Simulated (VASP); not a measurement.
# AlCdO4 (P4/mmm) in VASP: a series of runs

Runs on AlCdO4. Level: PBE. Tasks: single point, relaxation of cell and atoms.

Program: VASP 6.6.1. These are calculated values, not measurements. Logs are shortened: lines on timing, memory, paths and dates and some standing lists are left out, and cuts for length are marked.

## 1. The cell of the first run

The structure is tetragonal, space group P4/mmm (No. 123). The conventional cell has a = 3.453 Å, b = 3.453 Å, c = 6.605 Å, α = 90.00°, β = 90.00°, γ = 90.00°. Within 2.3 Å of Al (site symmetry 4/mmm) lie 4 O at 1.73 Å. Within 3.5 Å of Cd (site symmetry 4/mmm) lie 8 O at 2.57 Å and 4 Cd at 3.45 Å. Within 2.1 Å of O (site symmetry 4mm) lie 1 O at 1.58 Å. Within 2.3 Å of O (site symmetry mmm) lie 2 Al at 1.73 Å.

## 2. Single point, PBE

INCAR reads:

```
PREC     = Accurate       # precision mode
ENCUT    = 520            # plane-wave cutoff, eV
EDIFF    = 1E-6           # SCF threshold, eV
ISMEAR   = 0              # smearing method
SIGMA    = 0.1            # smearing width, eV
LREAL    = False          # projectors in reciprocal space
LASPH    = True           # aspherical terms in the spheres
NELM     = 100            # most SCF steps
ALGO     = Normal         # electronic algorithm
ISIF     = 2              # what is computed and relaxed
LWAVE    = False          # write WAVECAR
LCHARG   = True           # write CHGCAR
GGA      = PE             # functional
LELF     = True           # ELF
LVHAR    = True         
NBANDS   = 28             # bands
```

KPOINTS reads:

```
regular mesh
0
Gamma
  12 12 6
```

POSCAR reads:

```
AlCdO4
1.0
    3.4529973400      0.0000000000      0.0000000000
    0.0000000000      3.4529973400      0.0000000000
    0.0000000000      0.0000000000      6.6048140625
Al Cd O
1 1 4
Direct
    0.0000000000      0.0000000000      0.0000000000
    0.5000000000      0.5000000000      0.5000000000
    0.0000000000      0.0000000000      0.6198873366
    0.5000000000      0.0000000000      0.0000000000
    0.0000000000      0.5000000000      0.0000000000
    0.0000000000      0.0000000000      0.3801126634
```

Potentials or basis: VASP PAW PBE potentials, release 64 (Al, Cd, O).

On the command line:

```console
$ cat potpaw_PBE.64/Al/POTCAR potpaw_PBE.64/Cd/POTCAR potpaw_PBE.64/O/POTCAR > POTCAR
$ mpirun -np 1 vasp_std > vasp.out
```

OUTCAR:

```text
PREC = Accurate
   ENCUT = 520
   EDIFF = 1E-6
   ISMEAR = 0
   LREAL = False
   LASPH = True
   NELM = 100
   ISIF = 2
   GGA = PE

 ion  position               nearest neighbor table
   1  0.000  0.000  0.000-   4 1.73   5 1.73   5 1.73   4 1.73   3 2.51   6 2.51
   2  0.500  0.500  0.500-   3 2.57   6 2.57   3 2.57   6 2.57   3 2.57   6 2.57   3 2.57   6 2.57

   3  0.000  0.000  0.620-   6 1.58   1 2.51   2 2.57   2 2.57   2 2.57   2 2.57
   4  0.500  0.000  0.000-   1 1.73   1 1.73
   5  0.000  0.500  0.000-   1 1.73   1 1.73
   6  0.000  0.000  0.380-   3 1.58   1 2.51   2 2.57   2 2.57   2 2.57   2 2.57

  LATTYP: Found a simple tetragonal cell.
 ALAT       =     3.4529973400
 C/A-ratio  =     1.9127770491

  Lattice vectors:

 A1 = (   3.4529973400,   0.0000000000,   0.0000000000)
 A2 = (   0.0000000000,   3.4529973400,   0.0000000000)
 A3 = (   0.0000000000,   0.0000000000,   6.6048140625)

Analysis of symmetry for initial positions (statically):
=====================================================================
 Subroutine PRICEL returns:
 Original cell was already a primitive cell.

 Routine SETGRP: Setting up the symmetry group for a
 simple tetragonal supercell.

 Subroutine GETGRP returns: Found 16 space group operations
 (whereof 16 operations were pure point group operations)
 out of a pool of 16 trial point group operations.

The static configuration has the point symmetry D_4h.

Analysis of symmetry for dynamics (positions and initial velocities):
=====================================================================
 Subroutine PRICEL returns:
 Original cell was already a primitive cell.

 Routine SETGRP: Setting up the symmetry group for a
 simple tetragonal supercell.

 Subroutine GETGRP returns: Found 16 space group operations
 (whereof 16 operations were pure point group operations)
 out of a pool of 16 trial point group operations.

The dynamic configuration has the point symmetry D_4h.

 Subroutine INISYM returns: Found 16 space group operations
 (whereof 16 operations are pure point group operations),
 and found     1 'primitive' translations

----------------------------------------------------------------------------------------

                                     Primitive cell

  volume of cell :      78.7505

  direct lattice vectors                    reciprocal lattice vectors
     3.452997340  0.000000000  0.000000000     0.289603467  0.000000000  0.000000000
     0.000000000  3.452997340  0.000000000     0.000000000  0.289603467  0.000000000
     0.000000000  0.000000000  6.604814063     0.000000000  0.000000000  0.151404716

  length of vectors
     3.452997340  3.452997340  6.604814063     0.289603467  0.289603467  0.151404716

  position of ions in fractional coordinates (direct lattice)
     0.000000000  0.000000000  0.000000000
     0.500000000  0.500000000  0.500000000
     0.000000000  0.000000000  0.619887337
     0.500000000  0.000000000  0.000000000
     0.000000000  0.500000000  0.000000000
     0.000000000  0.000000000  0.380112663

  ion indices of the primitive-cell ions
   primitive index   ion index
                 1           1
                 2           2
                 3           3
                 4           4
                 5           5
                 6           6

----------------------------------------------------------------------------------------

 KPOINTS: regular mesh

Automatic generation of k-mesh.
 Grid dimensions read from file:
 generate k-points for:   12   12    6

 Generating k-lattice:

  Cartesian coordinates                     Fractional coordinates (reciprocal lattice)
     0.024133622  0.000000000  0.000000000     0.083333333  0.000000000  0.000000000
     0.000000000  0.024133622  0.000000000     0.000000000  0.083333333  0.000000000
     0.000000000  0.000000000  0.025234119     0.000000000  0.000000000  0.166666667

  Length of vectors
     0.024133622  0.024133622  0.025234119

  Shift w.r.t. Gamma in fractional coordinates (k-lattice)
     0.000000000  0.000000000  0.000000000

 Subroutine IBZKPT returns following result:
 ===========================================

 Found    112 irreducible k-points:

 Following reciprocal coordinates:
            Coordinates               Weight
  0.000000  0.000000  0.000000      1.000000
  0.083333  0.000000  0.000000      4.000000
  0.166667  0.000000  0.000000      4.000000
  0.250000  0.000000  0.000000      4.000000
  0.333333  0.000000  0.000000      4.000000
  0.416667  0.000000  0.000000      4.000000
[... 16 lines left out ...]
  0.333333  0.333333  0.000000      4.000000
  0.416667  0.333333  0.000000      8.000000
 [... further k-points ...]
   k-points           NKPTS =    112   k-points in BZ     NKDIM =    112   number of bands    NBANDS=     28
   number of dos      NEDOS =    301   number of ions     NIONS =      6
   total plane-waves  NPLWV =  39200
   dimension x,y,z NGX =    28 NGY =   28 NGZ =   50
   dimension x,y,z NGXF=    56 NGYF=   56 NGZF=  100
   ions per type =               1   1   4
   NGX,Y,Z   is equivalent  to a cutoff of  13.48, 13.48, 12.59 a.u.
   NGXF,Y,Z  is equivalent  to a cutoff of  26.96, 26.96, 25.17 a.u.
 SYSTEM =  unknown system
   PREC   = accura    normal or accurate (medium, high low for compatibility)
   ISTART =      0    job   : 0-new  1-cont  2-samecut
   ICHARG =      2    charge: 1-file 2-atom 10-const
   ISPIN  =      1    spin polarized calculation?
   LNONCOLLINEAR =      F non collinear calculations
   LSORBIT =      F    spin-orbit coupling
   LASPH  =      T    aspherical Exc in radial PAW
   ENCUT  =  520.0 eV  38.22 Ry    6.18 a.u.   6.42  6.42 12.28*2*pi/ulx,y,z
   NELM   =    100;   NELMIN=  2; NELMDL= -5     # of ELM steps
   EDIFF  = 0.1E-05   stopping-criterion for ELM
   LREAL  =      F    real-space projection
   EDIFFG = 0.1E-04   stopping-criterion for IOM
   NSW    =      0    number of steps for IOM
   IBRION =     -1    ionic relax: 0-MD 1-quasi-New 2-CG
   NFREE  =      0    steps in history (QN), initial steepest desc. (CG)
   ISIF   =      2    stress and relaxation
   ISYM   =      2    0-nonsym 1-usesym 2-fastsym
   POTIM  = 0.5000    time-step for ionic-motion
   TEBEG  =    0.0;   TEEND  =   0.0 temperature during run
   PSTRESS=    0.0 pullay stress
   NELECT =      39.0000    total number of electrons
   NUPDOWN=      -1.0000    fix difference up-down
   EMIN   =  10.00;   EMAX   =-10.00  energy-range for DOS
   EFERMI =   0.00;   METHOD = LEGACY
   ISMEAR =     0;   SIGMA  =   0.10  broadening in eV -4-tet -1-fermi 0-gaus
   EFERMI_NEDOS =   21; number of points for ismear=-14 and -15
   IALGO  =     38    algorithm
   IMIX   =      4    mixing-type and parameters
     AMIX     =   0.40;   BMIX     =  1.00
     AMIX_MAG =   1.60;   BMIX_MAG =  1.00
  volume/ion in A,a.u.               =      13.13        88.57
  Fermi-wavevector in a.u.,A,eV,Ry     =   1.295225  2.447621 22.825252  1.677609
  Thomas-Fermi vector in A             =   2.426759
   LORBIT       =      0    0 simple, 1 ext, 2 COOP (PROOUT), +10 PAW based schemes
   GGA     = PE    functional components
   LHFCALC =     F    Hartree Fock is set to
   AEXX    =    0.0000 exact exchange contribution
   IVDW    =     0    specifies the selected vdW correction
   LEPSILON=     F    determine dielectric tensor
   LRPA    =     F    only Hartree local field effects (RPA)
 non-spin polarized calculation
 Gauss-broadening in eV      SIGMA  =   0.10
  energy-cutoff  :      520.00
  volume of cell :       78.75
 maximum number of plane-waves:      2152
 NGX is ok and might be reduce to    28

 number of electron      38.9999980 magnetization

 Free energy of the ion-electron system (eV)
  ---------------------------------------------------
  ext. energy  EPLUGINS =         0.00000000
  ---------------------------------------------------
  free energy    TOTEN  =       -29.64325713 eV

  energy without entropy =      -29.62592546  energy(sigma->0) =      -29.63459129

 E-fermi :   1.4894     XC(G=0):  -9.9520

 val. band max:        1.4690884225   @ k =   0.0833   0.0000   0.3333
 cond. band min:       1.4976994265   @ k =   0.0833   0.0833   0.0000
 fundamental gap:      0.0286110040
 Fermi energy:         1.4894029093

 k-point     1 :       0.0000    0.0000    0.0000
  band No.  band energies     occupation
      1     -18.6322      2.00000
      2     -16.8387      2.00000
      3     -14.3488      2.00000
      4     -13.4213      2.00000
      5      -6.5142      2.00000
      6      -6.2768      2.00000
[... 20 lines left out ...]
     27      13.9833      0.00000
     28      14.5312      0.00000

 k-point     2 :       0.0833    0.0000    0.0000
  band No.  band energies     occupation
      1     -18.6203      2.00000
      2     -16.7983      2.00000
      3     -14.3910      2.00000
      4     -13.4176      2.00000
      5      -6.5044      2.00000
      6      -6.2744      2.00000
[... 20 lines left out ...]
     27      13.6518      0.00000
     28      14.3518      0.00000

 k-point     3 :       0.1667    0.0000    0.0000
  band No.  band energies     occupation
      1     -18.5877      2.00000
      2     -16.6801      2.00000
      3     -14.5151      2.00000
      4     -13.4075      2.00000
      5      -6.4962      2.00000
      6      -6.2533      2.00000
[... 20 lines left out ...]
     27      13.1559      0.00000
     28      13.8939      0.00000

 k-point     4 :       0.2500    0.0000    0.0000
  band No.  band energies     occupation
      1     -18.5425      2.00000
      2     -16.4902      2.00000
      3     -14.7135      2.00000
      4     -13.3935      2.00000
      5      -6.5275      2.00000
      6      -6.3500      2.00000
[... 20 lines left out ...]
     27      13.2614      0.00000
     28      13.3242      0.00000

 k-point     5 :       0.3333    0.0000    0.0000
  band No.  band energies     occupation
      1     -18.4967      2.00000
      2     -16.2408      2.00000
      3     -14.9727      2.00000
      4     -13.3797      2.00000
      5      -6.5925      2.00000
      6      -6.4819      2.00000
[... 20 lines left out ...]
     27      12.7989      0.00000
     28      13.0663      0.00000

 k-point     6 :       0.4167    0.0000    0.0000
  band No.  band energies     occupation
      1     -18.4627      2.00000
      2     -15.9508      2.00000
      3     -15.2704      2.00000
      4     -13.3695      2.00000
      5      -6.6548      2.00000
      6      -6.5720      2.00000
[... 463 lines left out ...]
      5      -6.4101      2.00000
      6      -6.2712      2.00000
[... 20 lines left out ...]
     27      11.2133      0.00000
     28      13.1335      0.00000

 k-point    22 :       0.5000    0.2500    0.0000
  band No.  band energies     occupation
      1     -18.4355      2.00000
      2     -15.5546      2.00000
      3     -15.4479      2.00000
      4     -13.2913      2.00000
      5      -6.3432      2.00000
      6      -6.3345      2.00000
[... 20 lines left out ...]
     27      11.3863      0.00000
     28      12.8261      0.00000

 k-point    23 :       0.3333    0.3333    0.0000
  band No.  band energies     occupation
      1     -18.4453      2.00000
      2     -15.8142      2.00000
      3     -15.1550      2.00000
      4     -13.2851      2.00000
      5      -6.3653      2.00000
      6      -6.2991      2.00000
[... 20 lines left out ...]
     27      11.1062      0.00000
     28      13.9108      0.00000

 k-point    24 :       0.4167    0.3333    0.0000
  band No.  band energies     occupation
      1     -18.4327      2.00000
      2     -15.6281      2.00000
      3     -15.2805      2.00000
      4     -13.2615      2.00000
      5      -6.3084      2.00000
      6      -6.2623      2.00000
[... 20 lines left out ...]
     27      11.5223      0.00000
     28      13.4623      0.00000

 [... further k-points ...]

------------------------ aborting loop because EDIFF is reached ----------------------------------------

  FORCE on cell =-STRESS in cart. coord.  units (eV):
  Direction    XX          YY          ZZ          XY          YZ          ZX
  --------------------------------------------------------------------------------------
  -------------------------------------------------------------------------------------
  Total        0.2316154      0.2316154      0.0589344      0.0000000     -0.0000000      0.0000000
  in kB        4.7122142      4.7122142      1.1990192      0.0000000     -0.0000000      0.0000000
  external PRESSURE =       3.5411492 kB  Pullay stress =       0.0000000 kB

 VOLUME and BASIS-vectors are now :
 -----------------------------------------------------------------------------
  energy-cutoff  :      520.00
  volume of cell :       78.75
      direct lattice vectors                 reciprocal lattice vectors
     3.452997340  0.000000000  0.000000000     0.289603467  0.000000000  0.000000000
     0.000000000  3.452997340  0.000000000     0.000000000  0.289603467  0.000000000
     0.000000000  0.000000000  6.604814063     0.000000000  0.000000000  0.151404716

 POSITION                                       TOTAL-FORCE (eV/Angst)
 -----------------------------------------------------------------------------------
      0.00000      0.00000      0.00000        -0.000000      0.000000      0.000000
      1.72650      1.72650      3.30241        -0.000000      0.000000      0.000000
      0.00000      0.00000      4.09424        -0.000000      0.000000      0.114438
      1.72650      0.00000      0.00000        -0.000000      0.000000      0.000000
      0.00000      1.72650      0.00000        -0.000000      0.000000      0.000000
      0.00000      0.00000      2.51057         0.000000      0.000000     -0.114438
 -----------------------------------------------------------------------------------
    total drift:                                0.000000      0.000000      0.000000

  FREE ENERGIE OF THE ION-ELECTRON SYSTEM (eV)
  ---------------------------------------------------
  free  energy   TOTEN  =       -29.6432571343 eV

  energy  without entropy=      -29.6259254550  energy(sigma->0) =      -29.63459129
```

Wall time 5.4 min (1 thread of Intel Xeon 6975P-C (Granite Rapids), shared host); peak memory 0.35 GiB.

Results:

* Free energy: -29.6433 eV
* Pressure: 0.4 GPa
* Largest force: 0.114 eV/Å
* Band gap on the k mesh: zero (an odd number of electrons rules out a gap without spin polarisation)

Forces in eV/Å, atoms in the order of the input:
```
Al   0.000  0.000  0.000
Cd   0.000  0.000  0.000
O    0.000  0.000  0.114
O    0.000  0.000  0.000
O    0.000  0.000  0.000
O    0.000  0.000 -0.114
```

Caveat: an odd number of electrons without spin polarisation forces a metal; a magnetic or distorted state may lie lower.

## 3. Relaxation of cell and atoms, PBE

INCAR reads:

```
SYSTEM = AlCdO4
PREC = Accurate
ENCUT = 600
EDIFF = 1E-7
ISMEAR = 0
SIGMA = 0.1
LREAL = .FALSE.
LASPH = .TRUE.
NELM = 100
ALGO = Normal
ISIF = 3
LWAVE = .FALSE.
LCHARG = .FALSE.
GGA = PE
IBRION = 2
NSW = 100
EDIFFG = -0.01
```

KPOINTS reads:

```
regular mesh
0
G
  12 12 6
  0 0 0
```

POSCAR reads:

```
AlCdO4
1.0
    3.4531768143      0.0000000000      0.0000000000
    0.0000000000      3.4531768143      0.0000000000
    0.0000000000      0.0000000000      6.6039832682
Al Cd O
1 1 4
Direct
    0.0000000000      0.0000000000      0.0000000000
    0.5000000000      0.5000000000      0.5000000000
    0.0000000000      0.0000000000      0.6199274343
    0.5000000000      0.0000000000      0.0000000000
    0.0000000000      0.5000000000      0.0000000000
    0.0000000000      0.0000000000      0.3800725657
```

Potentials or basis: VASP PAW PBE potentials, release 64 (Al, Cd, O).

On the command line:

```console
$ cat potpaw_PBE.64/Al/POTCAR potpaw_PBE.64/Cd/POTCAR potpaw_PBE.64/O/POTCAR > POTCAR
$ mpirun -np 1 vasp_std > vasp.out
```

Wall time 22 min (1 thread of Intel Xeon 6975P-C (Granite Rapids), shared host); peak memory 0.38 GiB.

Results (log left out):

```
Free energy                           : -29.6527 eV
Relaxed volume                        : 12.96 Å³/atom
Relaxed cell                          : a = 3.459 Å, b = 3.459 Å, c = 6.499 Å, α = 90.00°, β = 90.00°, γ = 90.00°
Space group after relaxing (to 0.1 Å) : P4/mmm (No. 123)
Energy gained by relaxing             : 0.3 meV/atom
Ionic steps                           : 8
Pressure after relaxing               : 0.0 GPa
Band gap on the k mesh                : zero (an odd number of electrons rules out a gap without spin polarisation)
```

The path:
| step | energy change (eV) | largest force (eV/Å) | pressure (GPa) | volume (Å³) |
| --- | --- | --- | --- | --- |
| 1 | 0.0000 | 0.0983 | 0.16 | 78.75 |
| 2 | -0.0003 | 0.0440 | -0.32 | 78.89 |
| 3 | -0.0004 | 0.0015 | -0.17 | 78.85 |
| 4 | -0.0007 | 0.0001 | -0.14 | 78.73 |
| 5 | -0.0014 | 0.0043 | -0.07 | 78.40 |
| 6 | -0.0019 | 0.0144 | 0.10 | 77.72 |
| 7 | -0.0016 | 0.0326 | -0.27 | 77.82 |
| 8 | -0.0019 | 0.0013 | 0.00 | 77.75 |

Final structure:
```cif
data_structure
_symmetry_space_group_name_H-M 'P 1'
_symmetry_Int_Tables_number 1
_cell_length_a 3.4587
_cell_length_b 3.4587
_cell_length_c 6.4993
_cell_angle_alpha 90.000
_cell_angle_beta 90.000
_cell_angle_gamma 90.000
_cell_volume 77.75
loop_
_atom_site_label
_atom_site_type_symbol
_atom_site_fract_x
_atom_site_fract_y
_atom_site_fract_z
_atom_site_occupancy
Al1 Al 0.00000 0.00000 0.00000 1
Cd1 Cd 0.50000 0.50000 0.50000 1
O1 O 0.00000 0.00000 0.62222 1
O2 O 0.50000 0.00000 0.00000 1
O3 O 0.00000 0.50000 0.00000 1
O4 O 0.00000 0.00000 0.37778 1
```

Levels at points of the mesh, in eV from the Fermi level:
| k point | band 16 | band 17 | band 18 | band 19 | band 20 | band 21 | band 22 | band 23 |
| --- | --- | --- | --- | --- | --- | --- | --- | --- |
| (0.00, 0.00, 0.00) | -0.53 | -0.40 | -0.17 | -0.17 | -0.03 | -0.03 | 3.08 | 5.94 |
| (0.50, 0.00, 0.00) | -1.97 | -1.54 | -1.40 | -0.55 | -0.29 | 2.89 | 4.01 | 4.99 |
| (0.50, 0.50, 0.00) | -1.91 | -1.63 | -0.13 | -0.13 | 1.20 | 1.93 | 2.31 | 6.64 |
| (0.00, 0.00, 0.50) | -0.40 | -0.16 | -0.12 | -0.12 | -0.03 | -0.03 | 1.98 | 5.19 |
| (0.50, 0.00, 0.50) | -1.56 | -1.49 | -1.40 | -1.15 | -0.24 | 2.63 | 4.03 | 5.18 |
| (0.50, 0.50, 0.50) | -1.45 | -1.45 | -0.56 | -0.56 | 1.20 | 1.78 | 2.86 | 7.29 |

Caveat: an odd number of electrons without spin polarisation forces a metal; a magnetic or distorted state may lie lower.

The gap in the log of VASP goes by the Fermi energy; the results here count the filled bands.